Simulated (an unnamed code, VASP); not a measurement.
# Ga3SbAs2 in VASP and in the unnamed code

File POSCAR:

```
Ga3SbAs2
1.0
   -2.0611451799      6.1747134145      2.9075522872
    2.0611451799     -6.1747134145      2.9075522872
    2.0611451799      6.1747134145     -2.9075522872
As Ga Sb
2 3 1
Direct
    0.3317669972      0.0001508375      0.3316161597
    0.6685346779      0.0001508375      0.6683838403
    0.5632245786      0.7384477831      0.8247767955
    0.9136709876      0.7384477831      0.1752232045
    0.2734960246      0.7734960246      0.5000000000
   -0.0006932658     -0.0006932658      0.0000000000
```

The input INCAR.step1:

```
SYSTEM = Ga3SbAs2
PREC     = Accurate       ! precision mode
ENCUT    = 520            ! plane-wave cutoff, eV
EDIFF    = 1E-5           ! SCF threshold, eV
ISMEAR   = -1             ! smearing method
SIGMA    = 0.02           ! smearing width, eV
LREAL    = .FALSE.        ! projectors in reciprocal space
LASPH    = .TRUE.         ! aspherical terms in the spheres
NELM     = 100            ! most SCF steps
ALGO     = Normal         ! electronic algorithm
ISIF     = 2              ! what is computed and relaxed
LWAVE    = .TRUE.         ! write WAVECAR
LCHARG   = .FALSE.        ! write CHGCAR
NBANDS   = 36             ! bands
GGA      = PE             ! functional
KPAR     = 4
```

The input INCAR.step2:

```
SYSTEM = Ga3SbAs2
PREC     = Accurate       ! precision mode
ENCUT    = 520            ! plane-wave cutoff, eV
EDIFF    = 1E-7           ! SCF threshold, eV
ISMEAR   = -1             ! smearing method
SIGMA    = 0.02           ! smearing width, eV
LREAL    = .FALSE.        ! projectors in reciprocal space
LASPH    = .TRUE.         ! aspherical terms in the spheres
NELM     = 100            ! most SCF steps
ALGO     = Normal         ! electronic algorithm
ISIF     = 2              ! what is computed and relaxed
LWAVE    = .FALSE.        ! write WAVECAR
LCHARG   = .FALSE.        ! write CHGCAR
GGA      = PE             ! functional
LHFCALC  = .TRUE.         ! exact exchange
HFSCREEN = 0.2079         ! screening, 1/A
PRECFOCK = Fast         
NBANDS   = 36             ! bands
ISTART   = 1            
KPAR     = 4
```

File KPOINTS:

```
Automatic mesh
0
G
  4 4 4
  0 0 0
```

Input for the unnamed code:

```yaml
crystal:
  lattice:
    - [-2.0611451799, 6.1747134145, 2.9075522872]
    - [2.0611451799, -6.1747134145, 2.9075522872]
    - [2.0611451799, 6.1747134145, -2.9075522872]
  atoms:
    - { symbol: As, position: [0.3317669972, 0.0001508375, 0.3316161597] }
    - { symbol: Ga, position: [0.5632245786, 0.7384477831, 0.8247767955] }
    - { symbol: As, position: [0.6685346779, 0.0001508375, 0.6683838403] }
    - { symbol: Ga, position: [0.9136709876, 0.7384477831, 0.1752232045] }
    - { symbol: Sb, position: [-0.0006932658, -0.0006932658, 0.0] }
    - { symbol: Ga, position: [0.2734960246, 0.7734960246, 0.5] }
kpoints:
  mp_grid: { grid: [4, 4, 4] }
  band_path:
    path:
      - [0.0, 0.0, 0.0]
      - [0.5, -0.5, 0.5]
      - [0.2778563085, -0.2778563085, 0.7221436915]
      - [-0.2778563085, 0.2778563085, 0.2778563085]
      - [0.3054321169, 0.3054321169, -0.3054321169]
      - [0.6945678831, -0.3054321169, 0.3054321169]
      - [0.0, 0.5, 0.0]
      - [0.25, 0.25, 0.25]
      - [0.5, 0.0, 0.0]
    npoints: 1
hamiltonian:
  xc: hse06
scf:
  occupations: { method: fermi_dirac, width: 0.02 }
  n_extra_bands: 5
output:
  forces: true
  stress: true
  eigenvalues: true
```

Alike in both runs: task single point; functional HSE06; k mesh 4 × 4 × 4; occupations fermi-dirac, width 0.02 eV; no spin polarisation.

```csv
,VASP,unnamed code
version,VASP 6.6.1,unnamed code
potentials or method,"VASP PAW PBE potentials, release 64 (As, Ga_d, Sb)","plane waves, PAW"
plane-wave cutoff (eV),520,420
valence electrons in the cell,54,84
```

|  | VASP | unnamed code | unnamed code less VASP |
| --- | --- | --- | --- |
| gap on the k mesh at the Fermi level (eV) | 0.91 | 0.90 | -0.010 |
| pressure (GPa) | 0.1 | 0.4 | +0.30 |
| rms of the force components (eV/Å) | 0.023 | 0.009 | -0.0140 |

VASP's potentials hold 54 valence electrons a cell and the unnamed code's 84, so a difference there can come from the potentials and not from the codes. The unnamed code's warnings: stress exchange threshold loose, stress scf threshold loose.

The k mesh is coarse, so the values compare programs but aren't converged. Neither program's run includes spin-orbit coupling.

Run times:

- unnamed code: 158 s of wall time on 1 NVIDIA H100 GPU, with 2 threads of an AMD EPYC 7R13 (Zen 3).

Each time is that of a single run on a host shared with other jobs, which can slow it. A run may also have computed things that aren't shown. The unnamed code was a development build. These times show the scale of the cost.
